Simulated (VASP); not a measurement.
# AcAs in VASP: a series of runs

Runs on AcAs. Level: PBEsol. Tasks: single point, relaxation of shape and atoms at fixed volume.

Everything below comes from runs of VASP 6.6.1. Logs are shortened: lines on timing, memory, paths and dates and some standing lists are left out, and cuts for length are marked.

## Step 1: The cell of the first run

The typed cell holds 2 atoms: a = 4.496 Å, b = 4.496 Å, c = 4.496 Å, α = 59.93°, β = 59.93°, γ = 59.93°.

## Step 2: Single point, PBEsol

INCAR reads:

```
SYSTEM = AcAs
PREC = Accurate
ENCUT = 520
EDIFF = 1E-6
ISMEAR = 0
SIGMA = 0.05
LREAL = .False.
LASPH = .True.
NELM = 80
ALGO = Normal
ISIF = 2
LWAVE = .False.
LCHARG = .False.
GGA = PS
NBANDS = 15
```

KPOINTS reads:

```
regular mesh
0
Gamma
  8 8 8
  0 0 0
```

POSCAR reads:

```
AcAs
1.0
    2.2452531275      1.2962974976      3.6726032019
   -2.2452531275      1.2962974976      3.6726032019
    0.0000000000     -2.5925949951      3.6726032019
Ac As
1 1
Direct
    0.5000000000      0.5000000000      0.5000000000
    0.0000000000      0.0000000000      0.0000000000
```

Potentials or basis: VASP PAW PBE potentials, release 64 (Ac, As).

Launch:

```bash
> cat potpaw_PBE.64/Ac/POTCAR potpaw_PBE.64/As/POTCAR > POTCAR
> mpirun -np 1 vasp_std > vasp.out
```

OUTCAR:

```text
SYSTEM = AcAs
   PREC = Accurate
   ENCUT = 520
   EDIFF = 1E-6
   ISMEAR = 0
   LREAL = .False.
   LASPH = .True.
   NELM = 80
   ISIF = 2
   GGA = PS

 ion  position               nearest neighbor table
   1  0.500  0.500  0.500-   2 3.18   2 3.18   2 3.18   2 3.18   2 3.18   2 3.18
   2  0.000  0.000  0.000-   1 3.18   1 3.18   1 3.18   1 3.18   1 3.18   1 3.18

  LATTYP: Found a trigonal (rhomboedric) cell.
 ALAT       =     4.4955047645
 COS(alpha) =     0.5011112724

  Lattice vectors:

 A1 = (   2.2452531275,   1.2962974976,   3.6726032019)
 A2 = (  -2.2452531275,   1.2962974976,   3.6726032019)
 A3 = (   0.0000000000,  -2.5925949951,   3.6726032019)

Analysis of symmetry for initial positions (statically):
=====================================================================
 Subroutine PRICEL returns:
 Original cell was already a primitive cell.

 Routine SETGRP: Setting up the symmetry group for a
 trigonal (rhombohedral) supercell.

 Subroutine GETGRP returns: Found 12 space group operations
 (whereof 12 operations were pure point group operations)
 out of a pool of 12 trial point group operations.

The static configuration has the point symmetry D_3d.

Analysis of symmetry for dynamics (positions and initial velocities):
=====================================================================
 Subroutine PRICEL returns:
 Original cell was already a primitive cell.

 Routine SETGRP: Setting up the symmetry group for a
 trigonal (rhombohedral) supercell.

 Subroutine GETGRP returns: Found 12 space group operations
 (whereof 12 operations were pure point group operations)
 out of a pool of 12 trial point group operations.

The dynamic configuration has the point symmetry D_3d.

 Subroutine INISYM returns: Found 12 space group operations
 (whereof 12 operations are pure point group operations),
 and found     1 'primitive' translations

----------------------------------------------------------------------------------------

                                     Primitive cell

  volume of cell :      64.1350

  direct lattice vectors                    reciprocal lattice vectors
     2.245253127  1.296297498  3.672603202     0.222692040  0.128571309  0.090762142
    -2.245253127  1.296297498  3.672603202    -0.222692040  0.128571309  0.090762142
     0.000000000 -2.592594995  3.672603202     0.000000000 -0.257142619  0.090762142

  length of vectors
     4.495504764  4.495504764  4.495504764     0.272690471  0.272690471  0.272690471

  position of ions in fractional coordinates (direct lattice)
     0.500000000  0.500000000  0.500000000
     0.000000000  0.000000000  0.000000000

  ion indices of the primitive-cell ions
   primitive index   ion index
                 1           1
                 2           2

----------------------------------------------------------------------------------------

 KPOINTS: regular mesh

Automatic generation of k-mesh.
 Grid dimensions read from file:
 generate k-points for:    8    8    8

 Generating k-lattice:

  Cartesian coordinates                     Fractional coordinates (reciprocal lattice)
     0.027836505  0.016071414  0.011345268     0.125000000  0.000000000 -0.000000000
    -0.027836505  0.016071414  0.011345268     0.000000000  0.125000000 -0.000000000
     0.000000000 -0.032142827  0.011345268    -0.000000000 -0.000000000  0.125000000

  Length of vectors
     0.034086309  0.034086309  0.034086309

  Shift w.r.t. Gamma in fractional coordinates (k-lattice)
     0.000000000  0.000000000  0.000000000

 Subroutine IBZKPT returns following result:
 ===========================================

 Found     65 irreducible k-points:

 Following reciprocal coordinates:
            Coordinates               Weight
  0.000000  0.000000  0.000000      1.000000
  0.125000 -0.000000  0.000000      6.000000
  0.250000 -0.000000  0.000000      6.000000
  0.375000  0.000000  0.000000      6.000000
  0.500000 -0.000000  0.000000      3.000000
  0.125000  0.125000  0.000000      6.000000
[... 16 lines left out ...]
  0.250000  0.125000  0.125000      6.000000
  0.375000  0.125000  0.125000      6.000000
 [... further k-points ...]
   k-points           NKPTS =     65   k-points in BZ     NKDIM =     65   number of bands    NBANDS=     15
   number of dos      NEDOS =    301   number of ions     NIONS =      2
   total plane-waves  NPLWV =  46656
   dimension x,y,z NGX =    36 NGY =   36 NGZ =   36
   dimension x,y,z NGXF=    72 NGYF=   72 NGZF=   72
   ions per type =               1   1
   NGX,Y,Z   is equivalent  to a cutoff of  13.31, 13.31, 13.31 a.u.
   NGXF,Y,Z  is equivalent  to a cutoff of  26.63, 26.63, 26.63 a.u.
 SYSTEM =  AcAs
   PREC   = accura    normal or accurate (medium, high low for compatibility)
   ISTART =      0    job   : 0-new  1-cont  2-samecut
   ICHARG =      2    charge: 1-file 2-atom 10-const
   ISPIN  =      1    spin polarized calculation?
   LNONCOLLINEAR =      F non collinear calculations
   LSORBIT =      F    spin-orbit coupling
   LASPH  =      T    aspherical Exc in radial PAW
   ENCUT  =  520.0 eV  38.22 Ry    6.18 a.u.   8.36  8.36  8.36*2*pi/ulx,y,z
   NELM   =     80;   NELMIN=  2; NELMDL= -5     # of ELM steps
   EDIFF  = 0.1E-05   stopping-criterion for ELM
   LREAL  =      F    real-space projection
   EDIFFG = 0.1E-04   stopping-criterion for IOM
   NSW    =      0    number of steps for IOM
   IBRION =     -1    ionic relax: 0-MD 1-quasi-New 2-CG
   NFREE  =      0    steps in history (QN), initial steepest desc. (CG)
   ISIF   =      2    stress and relaxation
   ISYM   =      2    0-nonsym 1-usesym 2-fastsym
   POTIM  = 0.5000    time-step for ionic-motion
   TEBEG  =    0.0;   TEEND  =   0.0 temperature during run
   PSTRESS=    0.0 pullay stress
   NELECT =      16.0000    total number of electrons
   NUPDOWN=      -1.0000    fix difference up-down
   EMIN   =  10.00;   EMAX   =-10.00  energy-range for DOS
   EFERMI =   0.00;   METHOD = LEGACY
   ISMEAR =     0;   SIGMA  =   0.05  broadening in eV -4-tet -1-fermi 0-gaus
   EFERMI_NEDOS =   21; number of points for ismear=-14 and -15
   IALGO  =     38    algorithm
   IMIX   =      4    mixing-type and parameters
     AMIX     =   0.40;   BMIX     =  1.00
     AMIX_MAG =   1.60;   BMIX_MAG =  1.00
  volume/ion in A,a.u.               =      32.07       216.40
  Fermi-wavevector in a.u.,A,eV,Ry     =   1.030583  1.947520 14.450772  1.062102
  Thomas-Fermi vector in A             =   2.164689
   LORBIT       =      0    0 simple, 1 ext, 2 COOP (PROOUT), +10 PAW based schemes
   GGA     = PS    functional components
   LHFCALC =     F    Hartree Fock is set to
   AEXX    =    0.0000 exact exchange contribution
   IVDW    =     0    specifies the selected vdW correction
   LEPSILON=     F    determine dielectric tensor
   LRPA    =     F    only Hartree local field effects (RPA)
 non-spin polarized calculation
 Gauss-broadening in eV      SIGMA  =   0.05
  energy-cutoff  :      520.00
  volume of cell :       64.14
 maximum number of plane-waves:      1759
 NGX is ok and might be reduce to    36
   NGX = 17   NGY = 17   NGZ = 17

 number of electron      16.0000000 magnetization

 Free energy of the ion-electron system (eV)
  ---------------------------------------------------
  ext. energy  EPLUGINS =         0.00000000
  ---------------------------------------------------
  free energy    TOTEN  =       -12.51215558 eV

  energy without entropy =      -12.51209768  energy(sigma->0) =      -12.51212663

 E-fermi :   4.9044     XC(G=0):  -9.7367

 val. band max:        4.8361449663   @ k =   0.5000   0.5000   0.0000
 cond. band min:       4.9682140461   @ k =   0.0000   0.0000   0.0000
 fundamental gap:      0.1320690798
 Fermi energy:         4.9043778069

 k-point     1 :       0.0000    0.0000    0.0000
  band No.  band energies     occupation
      1     -29.5066      2.00000
      2      -9.1145      2.00000
      3      -9.1133      2.00000
      4      -9.1133      2.00000
      5      -4.9525      2.00000
      6       4.9682      0.07099
      7       4.9746      0.04690
      8       4.9746      0.04690
      9       6.7470      0.00000
     10       6.7627      0.00000
     11       6.7627      0.00000
     12       7.3213      0.00000
     13       7.8873      0.00000
     14       7.8873      0.00000
     15       9.0991      0.00000

 k-point     2 :       0.1250   -0.0000    0.0000
  band No.  band energies     occupation
      1     -29.5034      2.00000
      2      -9.2540      2.00000
      3      -9.1208      2.00000
      4      -9.1199      2.00000
      5      -4.7227      2.00000
      6       4.1019      2.00000
      7       4.5573      2.00000
      8       4.5643      2.00000
      9       6.7542      0.00000
     10       6.9976      0.00000
     11       7.0105      0.00000
     12       8.2993      0.00000
     13       8.4947      0.00000
     14       8.4950      0.00000
     15       9.6011      0.00000

 k-point     3 :       0.2500   -0.0000    0.0000
  band No.  band energies     occupation
      1     -29.4955      2.00000
      2      -9.5510      2.00000
      3      -9.1363      2.00000
      4      -9.1358      2.00000
      5      -4.1902      2.00000
      6       2.8615      2.00000
      7       3.8989      2.00000
      8       3.9074      2.00000
      9       6.9117      0.00000
     10       7.6382      0.00000
     11       7.6512      0.00000
     12       9.7219      0.00000
     13       9.7237      0.00000
     14      10.0016      0.00000
     15      10.5398      0.00000

 k-point     4 :       0.3750    0.0000    0.0000
  band No.  band energies     occupation
      1     -29.4876      2.00000
      2      -9.8063      2.00000
      3      -9.1516      2.00000
      4      -9.1514      2.00000
      5      -3.6595      2.00000
      6       1.9392      2.00000
      7       3.4317      2.00000
      8       3.4412      2.00000
      9       7.5152      0.00000
     10       8.5891      0.00000
     11       8.6026      0.00000
     12      10.5112      0.00000
     13      10.6414      0.00000
     14      10.6455      0.00000
     15      10.8339      0.00000
[... 307 lines left out ...]
 k-point    22 :       0.1250    0.1250    0.1250
  band No.  band energies     occupation
      1     -29.5034      2.00000
      2      -9.2547      2.00000
      3      -9.1197      2.00000
      4      -9.1197      2.00000
      5      -4.7228      2.00000
      6       4.0960      2.00000
      7       4.5650      2.00000
      8       4.5650      2.00000
      9       6.7520      0.00000
     10       7.0108      0.00000
     11       7.0108      0.00000
     12       8.2931      0.00000
     13       8.4923      0.00000
     14       8.4923      0.00000
     15       9.5951      0.00000

 k-point    23 :       0.2500    0.1250    0.1250
  band No.  band energies     occupation
      1     -29.4986      2.00000
      2      -9.4050      2.00000
      3      -9.1781      2.00000
      4      -9.1139      2.00000
      5      -4.4225      2.00000
      6       3.2588      2.00000
      7       4.0061      2.00000
      8       4.5053      2.00000
      9       6.9177      0.00000
     10       7.1012      0.00000
     11       7.7168      0.00000
     12       8.0702      0.00000
     13       9.6203      0.00000
     14       9.8176      0.00000
     15      10.1588      0.00000

 k-point    24 :       0.3750    0.1250    0.1250
  band No.  band energies     occupation
      1     -29.4907      2.00000
      2      -9.6387      2.00000
      3      -9.2250      2.00000
      4      -9.1300      2.00000
      5      -3.9701      2.00000
      6       2.4193      2.00000
      7       3.5481      2.00000
      8       4.0310      2.00000
      9       7.1469      0.00000
     10       7.6504      0.00000
     11       8.7551      0.00000
     12       8.9928      0.00000
     13      10.4394      0.00000
     14      10.6693      0.00000
     15      10.8666      0.00000

 [... further k-points ...]
[... 5 lines left out ...]
  --------------------------------------------------------------------------------------
  -------------------------------------------------------------------------------------
  Total        0.0355901      0.0355901     -0.0007891     -0.0000000     -0.0000000      0.0000000
  in kB        0.8890875      0.8890875     -0.0197124     -0.0000000     -0.0000000      0.0000000
  external PRESSURE =       0.5861542 kB  Pullay stress =       0.0000000 kB

 VOLUME and BASIS-vectors are now :
 -----------------------------------------------------------------------------
  energy-cutoff  :      520.00
  volume of cell :       64.14
      direct lattice vectors                 reciprocal lattice vectors
     2.245253127  1.296297498  3.672603202     0.222692040  0.128571309  0.090762142
    -2.245253127  1.296297498  3.672603202    -0.222692040  0.128571309  0.090762142
     0.000000000 -2.592594995  3.672603202     0.000000000 -0.257142619  0.090762142

 POSITION                                       TOTAL-FORCE (eV/Angst)
 -----------------------------------------------------------------------------------
      0.00000      0.00000      5.50890         0.000000     -0.000000     -0.000000
      0.00000      0.00000      0.00000        -0.000000      0.000000      0.000000
 -----------------------------------------------------------------------------------
    total drift:                                0.000000     -0.000000      0.000000

  FREE ENERGIE OF THE ION-ELECTRON SYSTEM (eV)
  ---------------------------------------------------
  free  energy   TOTEN  =       -12.5121555822 eV

  energy  without entropy=      -12.5120976835  energy(sigma->0) =      -12.51212663
```

Wall time 41 s (1 thread of Intel Xeon 6975P-C (Granite Rapids), shared host); peak memory 0.26 GiB.

What came out:

```yaml
Free_energy: -12.5122 eV
Pressure: 0.1 GPa
Band_gap_on_the_k_mesh: zero (bands 8 and 9 overlap by 0.14 eV)
```

Stress tensor (GPa, compression positive):
```
0.09 0.00 0.00
0.00 0.09 0.00
0.00 0.00 0.00
```

Levels at points of the mesh, in eV from the Fermi level:
| k point | band 4 | band 5 | band 6 | band 7 | band 8 | band 9 | band 10 | band 11 | band 12 | band 13 |
| --- | --- | --- | --- | --- | --- | --- | --- | --- | --- | --- |
| (0.00, 0.00, 0.00) | -14.02 | -9.86 | 0.06 | 0.07 | 0.07 | 1.84 | 1.86 | 1.86 | 2.42 | 2.98 |
| (0.50, 0.00, 0.00) | -14.06 | -8.34 | -3.32 | -1.64 | -1.63 | 3.27 | 4.69 | 4.74 | 4.75 | 4.87 |
| (0.50, 0.50, 0.00) | -14.23 | -9.45 | -0.80 | -0.11 | -0.11 | -0.07 | 4.34 | 4.39 | 5.44 | 5.58 |
| (0.50, 0.50, 0.50) | -14.06 | -8.34 | -3.32 | -1.62 | -1.62 | 3.27 | 4.69 | 4.73 | 4.73 | 4.87 |

Caveat: the PAW data sets were made with another functional, which shifts forces and pressure a little; spin-orbit coupling is left out, which moves the levels of the heavy elements.

## Step 3: Single point, PBEsol

INCAR reads:

```
  PREC = Accurate
  ENCUT = 520
  EDIFF = 1E-6
  ISMEAR = 0
  SIGMA = 0.05
  LREAL = F
  LASPH = T
  NELM = 60
  ALGO = Fast
  ISIF = 2
  LWAVE = F
  LCHARG = F
  GGA = PS
  NBANDS = 15
```

KPOINTS reads:

```
regular mesh
0
Gamma
  8 8 8
```

POSCAR is that of step 2.

Potentials or basis: VASP PAW PBE potentials, release 64 (Ac, As).

Launch:

```bash
> cat potpaw_PBE.64/Ac/POTCAR potpaw_PBE.64/As/POTCAR > POTCAR
> mpirun -np 1 vasp_std > vasp.out
```

Wall time 63 s (1 thread of Intel Xeon 6975P-C (Granite Rapids), shared host); peak memory 0.27 GiB.

It converged, with:

- Free energy: -12.5122 eV
- Pressure: 0.1 GPa
- Band gap on the k mesh: zero (bands 8 and 9 overlap by 0.14 eV)

Stress tensor (GPa, compression positive):
```
0.09 0.00 0.00
0.00 0.09 0.00
0.00 0.00 0.00
```

Levels at points of the mesh, in eV from the Fermi level:
| k point | band 4 | band 5 | band 6 | band 7 | band 8 | band 9 | band 10 | band 11 | band 12 | band 13 |
| --- | --- | --- | --- | --- | --- | --- | --- | --- | --- | --- |
| (0.00, 0.00, 0.00) | -14.02 | -9.86 | 0.06 | 0.07 | 0.07 | 1.84 | 1.86 | 1.86 | 2.42 | 2.98 |
| (0.50, 0.00, 0.00) | -14.06 | -8.34 | -3.32 | -1.64 | -1.63 | 3.27 | 4.69 | 4.74 | 4.75 | 4.87 |
| (0.50, 0.50, 0.00) | -14.23 | -9.45 | -0.80 | -0.12 | -0.11 | -0.07 | 4.34 | 4.39 | 5.44 | 5.58 |
| (0.50, 0.50, 0.50) | -14.06 | -8.34 | -3.32 | -1.62 | -1.62 | 3.27 | 4.69 | 4.73 | 4.73 | 4.87 |

Caveat: the PAW data sets were made with another functional, which shifts forces and pressure a little; spin-orbit coupling is left out, which moves the levels of the heavy elements.

## Step 4: Relaxation of shape and atoms at fixed volume, PBEsol

INCAR reads:

```
SYSTEM = AcAs
ALGO = Normal ; EDIFF = 1E-6
EDIFFG = -0.01 ; ENCUT = 600
GGA = PS ; IBRION = 2
ISIF = 4 ; ISMEAR = 0
LASPH = .TRUE. ; LCHARG = .FALSE.
LREAL = .FALSE. ; LWAVE = .FALSE.
NELM = 100 ; NSW = 60
PREC = Accurate ; SIGMA = 0.05
```

KPOINTS reads:

```
k-points
0
G
  8 8 8
  0 0 0
```

POSCAR is that of step 3.

Launch:

```bash
> cat potpaw_PBE.64/Ac/POTCAR potpaw_PBE.64/As/POTCAR > POTCAR
> mpirun -np 1 vasp_std > vasp.out
```

It took 45 s on 1 thread of Intel Xeon 6975P-C (Granite Rapids), shared host; peak memory 0.28 GiB.

Results (log left out):

```
Free energy               : -12.5121 eV
Energy gained by relaxing : 0.0 meV/atom
Ionic steps               : 2
Pressure after relaxing   : 0.1 GPa
Band gap on the k mesh    : zero (bands 8 and 9 overlap by 0.14 eV)
```

Final structure:
```yaml
crystal:
  lattice:
    - [2.24592, 1.29668, 3.67042]
    - [-2.24592, 1.29668, 3.67042]
    - [0.00000, -2.59336, 3.67042]
  atoms:
    - { symbol: Ac, position: [0.50000, 0.50000, 0.50000] }
    - { symbol: As, position: [0.00000, 0.00000, 0.00000] }
```

Levels at points of the mesh, in eV from the Fermi level:
| k point | band 5 | band 6 | band 7 | band 8 | band 9 | band 10 | band 11 | band 12 |
| --- | --- | --- | --- | --- | --- | --- | --- | --- |
| (0.00, 0.00, 0.00) | -9.86 | 0.07 | 0.07 | 0.07 | 1.85 | 1.86 | 1.86 | 2.42 |
| (0.50, 0.00, 0.00) | -8.34 | -3.32 | -1.63 | -1.63 | 3.27 | 4.70 | 4.74 | 4.77 |
| (0.50, 0.50, 0.00) | -9.45 | -0.80 | -0.11 | -0.11 | -0.07 | 4.34 | 4.39 | 5.44 |
| (0.50, 0.50, 0.50) | -8.34 | -3.32 | -1.63 | -1.63 | 3.27 | 4.70 | 4.75 | 4.77 |

Caveat: the PAW data sets were made with another functional, which shifts forces and pressure a little; spin-orbit coupling is left out, which moves the levels of the heavy elements.

[end of part 1 of 2]

The gap in the log of VASP goes by the Fermi energy; the results here count the filled bands.